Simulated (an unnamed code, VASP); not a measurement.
Two plane-wave programs on LiF2

```
Li F
1.0
     3.16993    0.00000    0.00000
    -1.58497    2.74524    0.00000
     0.00000    0.00000    5.17650
Li F
1 2
Direct
  0.33333 0.66667 0.00000
  0.33333 0.66667 0.37500
  0.66667 0.33333 0.87500
```

Change from the starting cell: ordered vacancies on the cation sites of wurtzite (P3m1, No. 156).

Alike in both runs: task relaxation of cell and atoms; functional PBE; k mesh 6 × 6 × 4; occupations gaussian, width 0.1 eV; no spin polarisation.

|  | VASP | unnamed code |
| --- | --- | --- |
| version | VASP 6.6.1 | unnamed code |
| potentials or method | VASP PAW PBE potentials, release 64 (Li_sv, F), cutoff 600 eV | scalar-relativistic, plane waves, PAW |
| valence electrons in the cell | 17 | 17 |

|  | VASP | unnamed code | unnamed code less VASP |
| --- | --- | --- | --- |
| gap on the k mesh at the Fermi level, each at its own relaxed structure (eV) | none | none | - |
| relaxed volume (Å³/atom) | 12.13 | 12.17 | +0.043 |
| relaxed cell length with the largest relative difference (Å) | 3.780 | 3.786 | +0.0060 |

A gap of «none» marks a metal or a gap that the smearing closes.

The k mesh is coarse, so the values compare programs but aren't converged. Noted on VASP's run: the cutoff is short for stress, so the pressure is rough; the volume moved by over 15 %.

Cost of the runs:

|  | VASP | unnamed code |
| --- | --- | --- |
| wall time | not given | 8.1 s |
| run on | 1 core | 1 thread |
| processor | Intel Xeon Platinum 8488C (Sapphire Rapids) | AMD EPYC 9R45 (Zen 5) |
| launch command | `mpirun -np 1 vasp_std > vasp.out` | `dft run input.yaml --threads 1 --pin off --max-ram 2048MiB --backend cpu --events-out ev --progress --plain --runs-dir out` |

Each time is that of a single run on a host shared with other jobs, which can slow it. The unnamed code's time covers its whole relaxation, of 11 steps. The unnamed code was a development build. These times show the scale of the cost.
